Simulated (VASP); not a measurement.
# K8Ta8CO24 (a cell with a defect) in VASP: single point with PBEsol

Aim: the single point of K8Ta8CO24 (a cell with a defect) with PBEsol.

Program: VASP 6.6.1. These are calculated values, not measurements. Logs are shortened: lines on timing, memory, paths and dates and some standing lists are left out, and cuts for length are marked.

### Step 1. The cell of the first run

The cell holds a defect, 41 atoms: a = 7.971 Å, b = 7.971 Å, c = 7.971 Å, α = 90.00°, β = 90.00°, γ = 90.00°.

### Step 2. Single point, PBEsol, collinear spin

Input file INCAR:

```
SYSTEM = K8Ta8CO24
ALGO     = Normal         ! electronic algorithm
EDIFF    = 1E-6           ! SCF threshold, eV
ENCUT    = 520            ! plane-wave cutoff, eV
GGA      = PS             ! functional
GGA_COMPAT= .False.      
ISIF     = 2              ! what is computed and relaxed
ISMEAR   = -1             ! smearing method
ISPIN    = 2              ! spin polarisation
ISYM     = 0            
LASPH    = .True.         ! aspherical terms in the spheres
LCHARG   = .False.        ! write CHGCAR
LMAXMIX  = 4              ! l up to which the mixer works
LORBIT   = 11             ! projections on sites
LREAL    = Auto         
LWAVE    = .False.        ! write WAVECAR
MAGMOM   = 0 0 0 0 0 0 0 0.111 0.111 0.111 0 0 0 0 0 0 0 0.111 0 0 0 0 0 0 0 0 0 0 0.111 0.111 0 0 0 0 0.111 0.111 0 0 0 0 0.111 ! initial moments
NBANDS   = 184            ! bands
NELECT   = 309.0        
NELM     = 200            ! most SCF steps
PREC     = Accurate       ! precision mode
SIGMA    = 0.05           ! smearing width, eV
```

Input file KPOINTS:

```
Automatic mesh
0
Gamma
  1 1 1
  0.25 0.25 0.25
```

Input file POSCAR:

```
K8Ta8CO24
1.0
    7.9708780000      0.0000000000      0.0000000000
    0.0000000000      7.9708780000      0.0000000000
    0.0000000000      0.0000000000      7.9708780000
K Ta O C
8 8 24 1
Direct
    0.0037980000      0.0041570000      0.9999330000
    0.9922650000      0.9900320000      0.5000440000
    0.0034500000      0.5012390000      0.0000210000
    0.9923250000      0.5140490000      0.4999090000
    0.5053300000      0.0051970000      0.9999950000
    0.5155120000      0.9953550000      0.5003850000
    0.5052830000      0.4999650000      0.9999090000
    0.5162570000      0.5108110000      0.5001170000
    0.2513650000      0.2522220000      0.2454320000
    0.2506990000      0.2522480000      0.7535890000
    0.2542200000      0.7523770000      0.2495480000
    0.2541180000      0.7521180000      0.7493860000
    0.7531070000      0.2525140000      0.2471370000
    0.7526370000      0.2523520000      0.7534060000
    0.7541890000      0.7526470000      0.2485000000
    0.7541360000      0.7524710000      0.7516520000
    0.2705650000      0.2534920000      0.0002420000
    0.1539280000      0.2514010000      0.5016770000
    0.2546480000      0.7530380000      0.0001960000
    0.2533090000      0.7528280000      0.5003180000
    0.7552810000      0.2528190000      0.0006330000
    0.7586100000      0.2527710000      0.5004550000
    0.7537990000      0.7528550000      0.0004380000
    0.7538300000      0.7527950000      0.5004200000
    0.0011000000      0.2532510000      0.2268960000
    0.0002380000      0.2533880000      0.7734190000
    0.0040230000      0.7532250000      0.2498470000
    0.0039840000      0.7527560000      0.7510470000
    0.5131690000      0.2528000000      0.2341180000
    0.5133720000      0.2524340000      0.7682050000
    0.5038640000      0.7529170000      0.2499720000
    0.5037230000      0.7529210000      0.7508190000
    0.2526510000      0.0020030000      0.2518050000
    0.2520050000      0.0019930000      0.7484980000
    0.2517140000      0.5041740000      0.2514350000
    0.2520430000      0.5038740000      0.7484170000
    0.7556740000      0.0002300000      0.2505850000
    0.7555750000      0.9999330000      0.7504860000
    0.7554510000      0.5056940000      0.2504560000
    0.7550040000      0.5055750000      0.7502610000
    0.3217470000      0.2545540000      0.5000320000
```

Potentials or basis: VASP PAW PBE potentials, release 64 (K_sv, Ta_pv, O, C).

On the command line:

```
$ cat potpaw_PBE.64/K_sv/POTCAR potpaw_PBE.64/Ta_pv/POTCAR potpaw_PBE.64/O/POTCAR potpaw_PBE.64/C/POTCAR > POTCAR
$ mpirun -np 1 vasp_std > vasp.out
```

OUTCAR:

```text
SYSTEM = K8Ta8CO24
   EDIFF = 1E-6
   ENCUT = 520
   GGA = PS
   ISIF = 2
   ISMEAR = -1
   ISPIN = 2
   ISYM = 0
   LASPH = .True.
   LORBIT = 11
   LREAL = Auto
   NELECT = 309.0
   NELM = 200
   PREC = Accurate

 ion  position               nearest neighbor table
   1  0.004  0.004  1.000-  26 2.68  25 2.69  21 2.80  38 2.81  37 2.81  34 2.82  28 2.82  33 2.82
                            27 2.82  23 2.83  19 2.83   9 3.41  10 3.41  14 3.43  13 3.43  16 3.45
   2  0.992  0.990  0.500-  18 2.45  24 2.68  37 2.74  27 2.75  38 2.75  28 2.75  22 2.80  20 2.81
                            34 2.87  33 2.87  15 3.35  16 3.35  12 3.45  11 3.45  13 3.47  14 3.48
   3  0.003  0.501  0.000-  26 2.68  25 2.68  21 2.80  40 2.81  39 2.81  35 2.82  36 2.82  28 2.82
                            23 2.83  27 2.83  19 2.84   9 3.42  10 3.42  13 3.43  14 3.43  16 3.45
   4  0.992  0.514  0.500-  18 2.46  24 2.69  39 2.74  40 2.75  27 2.76  28 2.76  22 2.79  20 2.82
                            35 2.86  36 2.87  15 3.35  16 3.35  12 3.45  11 3.46  13 3.47  14 3.48
   5  0.505  0.005  1.000-  30 2.70  29 2.72  17 2.72  21 2.80  38 2.82  23 2.82  37 2.82  32 2.83
                            31 2.83  19 2.83  33 2.84  34 2.85  14 3.41  13 3.42   9 3.44  10 3.44
   6  0.516  0.995  0.500-  41 2.58  24 2.71  37 2.76  38 2.76  31 2.78  32 2.78  22 2.82  20 2.85
                            33 2.88  34 2.89  16 3.37  15 3.38  14 3.44  13 3.44  12 3.47  11 3.48
   7  0.505  0.500  1.000-  30 2.70  17 2.71  29 2.71  21 2.80  40 2.81  39 2.82  23 2.83  32 2.83
                            31 2.84  19 2.84  36 2.84  35 2.85  14 3.41  13 3.42   9 3.44  10 3.45
   8  0.516  0.511  0.500-  41 2.56  24 2.70  39 2.76  40 2.76  31 2.78  32 2.78  22 2.82  20 2.85
                            16 3.37  15 3.37  13 3.45  14 3.45  12 3.47  11 3.47  10 3.58   9 3.58
   9  0.251  0.252  0.245-  17 1.96  33 2.00  25 2.00  35 2.01  29 2.09  41 2.11  18 2.19   1 3.41
                             3 3.42   5 3.44   7 3.44   4 3.57   2 3.57   6 3.57   8 3.58
  10  0.251  0.252  0.754-  17 1.97  34 2.00  26 2.00  36 2.01  30 2.10  41 2.10  18 2.15   1 3.41
                             3 3.42   5 3.44   7 3.45   4 3.56   2 3.56   6 3.57   8 3.58
  11  0.254  0.752  0.250-  35 1.98  19 1.99  33 1.99  31 1.99  27 1.99  20 2.00   2 3.45   4 3.46
                             3 3.46   1 3.46   7 3.47   5 3.47   8 3.47   6 3.48
  12  0.254  0.752  0.749-  36 1.98  20 1.99  32 1.99  34 1.99  28 1.99  19 2.00   2 3.45   4 3.45
                             3 3.46   1 3.46   8 3.47   7 3.47   6 3.47   5 3.47
  13  0.753  0.253  0.247-  29 1.92  21 1.96  25 1.98  37 2.01  39 2.02  22 2.02   5 3.42   7 3.42
                             3 3.43   1 3.43   6 3.44   8 3.45   4 3.47   2 3.47
  14  0.753  0.252  0.753-  30 1.91  21 1.97  26 1.98  38 2.01  22 2.02  40 2.02   5 3.41   7 3.41
                             1 3.43   3 3.43   6 3.44   8 3.45   4 3.48   2 3.48
  15  0.754  0.753  0.248-  39 1.97  37 1.97  23 1.98  27 1.99  31 2.00  24 2.01   2 3.35   4 3.35
                             8 3.37   6 3.38   3 3.45   1 3.45   5 3.45   7 3.45
  16  0.754  0.752  0.752-  40 1.97  38 1.97  23 1.98  28 1.99  32 2.00  24 2.00   2 3.35   4 3.35
                             8 3.37   6 3.37   3 3.45   7 3.45   1 3.45   5 3.45
  17  0.271  0.253  0.000-   9 1.96  10 1.97   7 2.71   5 2.72
  18  0.154  0.251  0.502-  41 1.34  10 2.15   9 2.19   2 2.45   4 2.46
  19  0.255  0.753  0.000-  11 1.99  12 2.00   1 2.83   5 2.83   3 2.84   7 2.84
  20  0.253  0.753  0.500-  12 1.99  11 2.00   2 2.81   4 2.82   6 2.85   8 2.85
  21  0.755  0.253  0.001-  13 1.96  14 1.97   3 2.80   7 2.80   1 2.80   5 2.80
[... 6 lines left out ...]
  28  0.004  0.753  0.751-  16 1.99  12 1.99   2 2.75   4 2.76   1 2.82   3 2.82
  29  0.513  0.253  0.234-  13 1.92   9 2.09   7 2.71   5 2.72
  30  0.513  0.252  0.768-  14 1.91  10 2.10   5 2.70   7 2.70
  31  0.504  0.753  0.250-  11 1.99  15 2.00   8 2.78   6 2.78   5 2.83   7 2.84
  32  0.504  0.753  0.751-  12 1.99  16 2.00   8 2.78   6 2.78   5 2.83   7 2.83
  33  0.253  0.002  0.252-  11 1.99   9 2.00   1 2.82   5 2.84   2 2.87   6 2.88
  34  0.252  0.002  0.748-  12 1.99  10 2.00   1 2.82   5 2.85   2 2.87   6 2.89
  35  0.252  0.504  0.251-  11 1.98   9 2.01   3 2.82   7 2.85   4 2.86
  36  0.252  0.504  0.748-  12 1.98  10 2.01   3 2.82   7 2.84   4 2.87
  37  0.756  0.000  0.251-  15 1.97  13 2.01   2 2.74   6 2.76   1 2.81   5 2.82
  38  0.756  1.000  0.750-  16 1.97  14 2.01   2 2.75   6 2.76   1 2.81   5 2.82
  39  0.755  0.506  0.250-  15 1.97  13 2.02   4 2.74   8 2.76   3 2.81   7 2.82
  40  0.755  0.506  0.750-  16 1.97  14 2.02   4 2.75   8 2.76   3 2.81   7 2.81
  41  0.322  0.255  0.500-  18 1.34  10 2.10   9 2.11   8 2.56   6 2.58

IMPORTANT INFORMATION: All symmetrisations will be switched off!
NOSYMM: (Re-)initialisation of all symmetry stuff for point group C_1.

----------------------------------------------------------------------------------------

                                     Primitive cell

  volume of cell :     506.4289

  direct lattice vectors                    reciprocal lattice vectors
     7.970878000  0.000000000  0.000000000     0.125456694  0.000000000  0.000000000
     0.000000000  7.970878000  0.000000000     0.000000000  0.125456694  0.000000000
     0.000000000  0.000000000  7.970878000     0.000000000  0.000000000  0.125456694
[... 151 lines left out ...]
   PSTRESS=    0.0 pullay stress
   NELECT =     309.0000    total number of electrons
   NUPDOWN=      -1.0000    fix difference up-down
   EMIN   =  10.00;   EMAX   =-10.00  energy-range for DOS
   EFERMI =   0.00;   METHOD = LEGACY
   ISMEAR =    -1;   SIGMA  =   0.05  broadening in eV -4-tet -1-fermi 0-gaus
   EFERMI_NEDOS =   21; number of points for ismear=-14 and -15
   IALGO  =     38    algorithm
   IMIX   =      4    mixing-type and parameters
     AMIX     =   0.40;   BMIX     =  1.00
     AMIX_MAG =   1.60;   BMIX_MAG =  1.00
  volume/ion in A,a.u.               =      12.35        83.35
  Fermi-wavevector in a.u.,A,eV,Ry     =   1.388529  2.623939 26.232191  1.928012
  Thomas-Fermi vector in A             =   2.512646
   LORBIT       =     11    0 simple, 1 ext, 2 COOP (PROOUT), +10 PAW based schemes
   GGA     = PS    functional components
   LHFCALC =     F    Hartree Fock is set to
   AEXX    =    0.0000 exact exchange contribution
   IVDW    =     0    specifies the selected vdW correction
   LEPSILON=     F    determine dielectric tensor
   LRPA    =     F    only Hartree local field effects (RPA)
 spin polarized calculation
  energy-cutoff  :      520.00
  volume of cell :      506.43
 maximum number of plane-waves:     13601
   NGX = 29   NGY = 29   NGZ = 29

 number of electron     308.9999999 magnetization       0.9883848

 Free energy of the ion-electron system (eV)
  ---------------------------------------------------
  ext. energy  EPLUGINS =         0.00000000
  ---------------------------------------------------
  free energy    TOTEN  =      -343.31759437 eV

  energy without entropy =     -343.31385029  energy(sigma->0) =     -343.31572233

 E-fermi :   4.2486     XC(G=0): -11.2700

 val. band max:        3.9944546282   @ k =  -0.2500  -0.2500   0.2500
 cond. band min:       4.5036793924   @ k =   0.2500   0.2500   0.2500
 fundamental gap:      0.5092247642
 Fermi energy:         4.2486260821

 spin component 1

 k-point     1 :       0.2500    0.2500    0.2500
  band No.  band energies     occupation
      1     -32.3768      1.00000
      2     -32.3692      1.00000
      3     -32.3614      1.00000
      4     -32.3590      1.00000
      5     -32.3229      1.00000
      6     -32.3183      1.00000
[... 665 lines left out ...]
    165       6.5778      0.00000
    166       6.6105      0.00000
 Fermi energy:         4.2486260821

 spin component 2

 k-point     1 :       0.2500    0.2500    0.2500
  band No.  band energies     occupation
      1     -32.3738      1.00000
      2     -32.3602      1.00000
      3     -32.3502      1.00000
      4     -32.3429      1.00000
      5     -32.3157      1.00000
      6     -32.3108      1.00000
[... 665 lines left out ...]
    165       6.6172      0.00000
    166       6.6322      0.00000
 [bands above 166 left out]

------------------------ aborting loop because EDIFF is reached ----------------------------------------

  FORCE on cell =-STRESS in cart. coord.  units (eV):
  Direction    XX          YY          ZZ          XY          YZ          ZX
  --------------------------------------------------------------------------------------
  -------------------------------------------------------------------------------------
  Total       22.9875131     17.4410010     23.4549271      0.0127547     -0.0197672     -0.1069788
  in kB       72.7250597     55.1776886     74.2038065      0.0403516     -0.0625370     -0.3384464
  external PRESSURE =      67.3688516 kB  Pullay stress =       0.0000000 kB

 VOLUME and BASIS-vectors are now :
 -----------------------------------------------------------------------------
  energy-cutoff  :      520.00
  volume of cell :      506.43
      direct lattice vectors                 reciprocal lattice vectors
     7.970878000  0.000000000  0.000000000     0.125456694  0.000000000  0.000000000
     0.000000000  7.970878000  0.000000000     0.000000000  0.125456694  0.000000000
     0.000000000  0.000000000  7.970878000     0.000000000  0.000000000  0.125456694

 POSITION                                       TOTAL-FORCE (eV/Angst)
 -----------------------------------------------------------------------------------
      0.03027      0.03313      7.97034         0.003469     -0.002710      0.000263
      7.90922      7.89142      3.98579        -0.007868      0.001630      0.003632
      0.02750      3.99531      0.00017         0.009480      0.010456      0.000698
      7.90970      4.09742      3.98471         0.002188      0.007196      0.003081
      4.02792      0.04142      7.97084         0.003171     -0.006418      0.004473
      4.10908      7.93385      3.98851         0.000129     -0.006340     -0.006131
[... 33 lines left out ...]
      6.01804      4.02988      5.98024         0.002613     -0.027980      0.006668
      2.56461      2.02902      3.98569         0.297615     -0.004731     -0.029203
 -----------------------------------------------------------------------------------
    total drift:                               -0.008286      0.000824      0.007700

  FREE ENERGIE OF THE ION-ELECTRON SYSTEM (eV)
  ---------------------------------------------------
  free  energy   TOTEN  =      -343.3175943719 eV

  energy  without entropy=     -343.3138502868  energy(sigma->0) =     -343.31572233

 total charge

# of ion       s       p       d       tot
------------------------------------------
    1        1.961   5.591   0.055   7.607
    2        1.963   5.596   0.059   7.618
    3        1.962   5.591   0.055   7.607
    4        1.963   5.595   0.059   7.617
    5        1.961   5.591   0.055   7.607
    6        1.963   5.590   0.062   7.615
[... 33 lines left out ...]
   40        1.559   3.512   0.000   5.070
   41        0.936   1.541   0.000   2.477
--------------------------------------------------
tot         56.879 181.411  17.646 255.936

 magnetization (x)

# of ion       s       p       d       tot
------------------------------------------
    1        0.000   0.000   0.000   0.000
    2        0.000   0.001   0.002   0.003
    3        0.000   0.000   0.000   0.000
    4        0.000   0.001   0.002   0.003
    5       -0.000  -0.000   0.000   0.000
    6        0.001   0.004   0.006   0.012
[... 33 lines left out ...]
   40       -0.000   0.001   0.000   0.001
   41        0.010   0.216   0.000   0.226
--------------------------------------------------
tot          0.017   0.420   0.211   0.648
```

Wall time 43 min (1 thread of Intel Xeon 8259CL, shared host); peak memory 0.96 GiB.

Results:

* Free energy: -343.3176 eV
* Largest force: 0.299 eV/Å
* Net moment: 0.99 μB per cell
* Site moments: K +0.00, +0.01 (each value once); Ta +0.06, +0.05, +0.03, +0.01 (each value once); O -0.00, +0.14, +0.01, +0.00 (each value once); C +0.23 μB
* Valence electrons inside the program's atomic spheres: K 7.61, 7.62 (each value once); Ta 8.88, 8.89, 8.83, 8.87, 8.85 (each value once); O 5.08, 5.13, 5.06, 5.07, 5.09, 5.05 (each value once); C 2.48

Forces in eV/Å, atoms in the order of the input:
```
K    0.003 -0.003  0.000
K   -0.008  0.002  0.004
K    0.009  0.010  0.001
K    0.002  0.007  0.003
K    0.003 -0.006  0.004
K    0.000 -0.006 -0.006
K    0.007  0.013  0.010
K   -0.001  0.001 -0.005
Ta  -0.020  0.042  0.094
Ta   0.086  0.001  0.118
Ta   0.009 -0.012  0.024
Ta   0.017  0.032  0.030
Ta   0.013  0.014  0.040
Ta   0.092  0.020 -0.030
Ta   0.004  0.006  0.020
Ta   0.004  0.002 -0.003
O    0.009 -0.013 -0.038
O   -0.284 -0.001 -0.089
O   -0.002  0.000 -0.011
O   -0.007  0.002 -0.028
O   -0.001 -0.001 -0.010
O    0.001  0.004 -0.004
O   -0.004 -0.001 -0.011
O   -0.008  0.002 -0.006
O   -0.013 -0.010  0.028
O    0.017 -0.006  0.027
O    0.001 -0.007 -0.012
O   -0.005 -0.007 -0.003
O   -0.031 -0.003 -0.054
O   -0.160 -0.004 -0.067
O   -0.008  0.000 -0.007
O   -0.004  0.000 -0.001
O   -0.018  0.018  0.005
O    0.003  0.006 -0.007
O    0.006 -0.046  0.015
O   -0.002 -0.025  0.004
O   -0.009  0.010 -0.008
O   -0.006  0.025 -0.003
O    0.005 -0.036 -0.003
O    0.003 -0.028  0.007
C    0.298 -0.005 -0.029
```

Caveat: the cell carries a net charge on a neutralising background, which shifts energy and pressure; the cell is charged against a uniform background, so pressure and absolute levels hang on convention; the PAW data sets were made with another functional, which shifts forces and pressure a little; spin-orbit coupling is left out, which moves the levels of the heavy elements.
